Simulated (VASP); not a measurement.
A run of VASP 6.6.1:

Contents of POSCAR:

```
VRe
1.0
    1.5148466500     -2.1866679986      0.0000000000
    1.5148466500      2.1866679986      0.0000000000
    0.0000000000      0.0000000000      4.2305703037
V Re
1 1
Direct
    0.3950000000      0.3950000000      0.3950000000
    0.1050000000      0.1050000000      0.1050000000
```

File INCAR.step1:

```
SYSTEM = VRe
PREC = Accurate ; ENCUT = 520
ISMEAR = -1 ; SIGMA = 0.05
LREAL = .False. ; LASPH = .True.
NELM = 80 ; NBANDS = 17
GGA = PE ; ALGO = Normal
EDIFF = 1E-4 ; LWAVE = .True.
LCHARG = .False.
```

INCAR.step2

```
SYSTEM = VRe
PREC = Accurate ; ENCUT = 520
EDIFF = 1E-8 ; ISMEAR = -1
SIGMA = 0.05 ; LREAL = .False.
LASPH = .True. ; NELM = 80
ALGO = Normal ; ISIF = 2
LWAVE = .False. ; LCHARG = .False.
METAGGA = R2SCAN ; LMIXTAU = .True.
LEFG = .True. ; NBANDS = 17
ISTART = 1
```

KPOINTS

```
Automatic mesh
0
Gamma
  12 12 7
  0 0 0
```

Potentials or basis: VASP PAW PBE potentials, release 64 (V_sv, Re).

The run is started by

```console
$ cat potpaw_PBE.64/V_sv/POTCAR potpaw_PBE.64/Re/POTCAR > POTCAR
$ cp INCAR.step1 INCAR
$ mpirun -np 1 vasp_std > vasp.out
$ cp INCAR.step2 INCAR
$ mpirun -np 1 vasp_std > vasp.out
```

Hardware: 1 thread of Oxide Virtual Turin-like Processor, on a shared host.

Problem. How long does it take, and how much memory?

Solution. Wall time 9.6 min on 1 thread of Oxide Virtual Turin-like Processor (shared host), peak memory 0.23 GiB. Counts: k points 277.
